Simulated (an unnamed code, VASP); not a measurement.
# One calculation of Y6Sb2Mo, two programs

The input INCAR:

```
  PREC = Accurate
  ENCUT = 520
  EDIFF = 1E-6
  ISMEAR = -1
  SIGMA = 0.1
  LREAL = False
  LASPH = True
  NELM = 100
  ALGO = Normal
  ISIF = 2
  LWAVE = False
  LCHARG = False
  GGA = PS
  NBANDS = 55
```

File KPOINTS:

```
Automatic mesh
0
Gamma
  5 5 8
```

POSCAR

```
Y6Sb2Mo
1.0
    8.1011510000      0.0000000000      0.0000000000
   -4.0505760000      7.0158080000      0.0000000000
    0.0000000000      0.0000000000      4.1637810000
Y Mo Sb
6 1 2
Direct
    0.2360000000      0.0000000000      0.0000000000
    0.7640000000      0.7640000000      0.0000000000
    0.0000000000      0.2360000000      0.0000000000
    0.5970000000      0.0000000000      0.5000000000
    0.4030000000      0.4030000000      0.5000000000
    0.0000000000      0.5970000000      0.5000000000
    0.0000000000      0.0000000000      0.5000000000
    0.3333000000      0.6667000000      0.0000000000
    0.6667000000      0.3333000000      0.0000000000
```

Input for the unnamed code:

```yaml
crystal:
  lattice:
    - [8.101151, 0.0, 0.0]
    - [-4.050576, 7.015808, 0.0]
    - [0.0, 0.0, 4.163781]
  atoms:
    - { symbol: "Y", position: [0.236, 0.0, 0.0] }
    - { symbol: "Y", position: [0.764, 0.764, 0.0] }
    - { symbol: "Y", position: [0.0, 0.236, 0.0] }
    - { symbol: "Y", position: [0.597, 0.0, 0.5] }
    - { symbol: "Y", position: [0.403, 0.403, 0.5] }
    - { symbol: "Y", position: [0.0, 0.597, 0.5] }
    - { symbol: Mo, position: [0.0, 0.0, 0.5] }
    - { symbol: Sb, position: [0.3333, 0.6667, 0.0] }
    - { symbol: Sb, position: [0.6667, 0.3333, 0.0] }
  symmetry: { tolerance: 0.0003 }
kpoints:
  mp_grid: { grid: [5, 5, 8], shift: [0, 0, 0] }
magnetization:
  spin_polarized: false
scf:
  occupations: { method: fermi_dirac }
  lower_state_search: "off"
  max_iter: 200
hamiltonian:
  pseudopotentials: { kind: paw }
  xc: pbesol
basis:
  ecutwfc: 420
  fft_grid_basis: typed
output:
  forces: true
  stress: true
  eigenvalues: true
  bader: true
  populations: true
  elf: true
  write_potential: true
  volumetric_format: npy
  dos:
    e_range: [-12, 8]
    de: 0.05
    projected: { site_lists: { Mo: [Mo], Sb: [Sb], "Y": ["Y"] } }
checkpoint:
  read: saved_state
```

Alike in both runs: task single point; functional PBEsol; k mesh 5 × 5 × 8; no spin polarisation.

```csv
,VASP,unnamed code
version,VASP 6.6.1,unnamed code
potentials or method,"VASP PAW PBE potentials, release 64 (Y_sv, Mo_sv, Sb)",PAW plane waves
plane-wave cutoff (eV),520,420
occupations,"fermi-dirac, width 0.1 eV",fermi-dirac
valence electrons in the cell,90,110
```

VASP gave:

```
pressure (GPa)                                                : 1.3
traceless stress, the component that is largest in VASP (GPa) : 0.88
rms of the force components (eV/Å)                            : 0.134
```

Q: Estimate the unnamed code's values.

A: Pressure (GPa): 1.3; traceless stress, the component that is largest in VASP (GPa): 0.88; rms of the force components (eV/Å): 0.136.

VASP's potentials were made for PBE, not for PBEsol. Atom by atom the forces differ by 0.003 eV/Å (rms over components). VASP's potentials hold 90 valence electrons a cell and the unnamed code's 110, so a difference there can come from the potentials and not from the codes. The unnamed code's warnings: structure snapped to symmetry.

Spin-orbit coupling is off throughout.
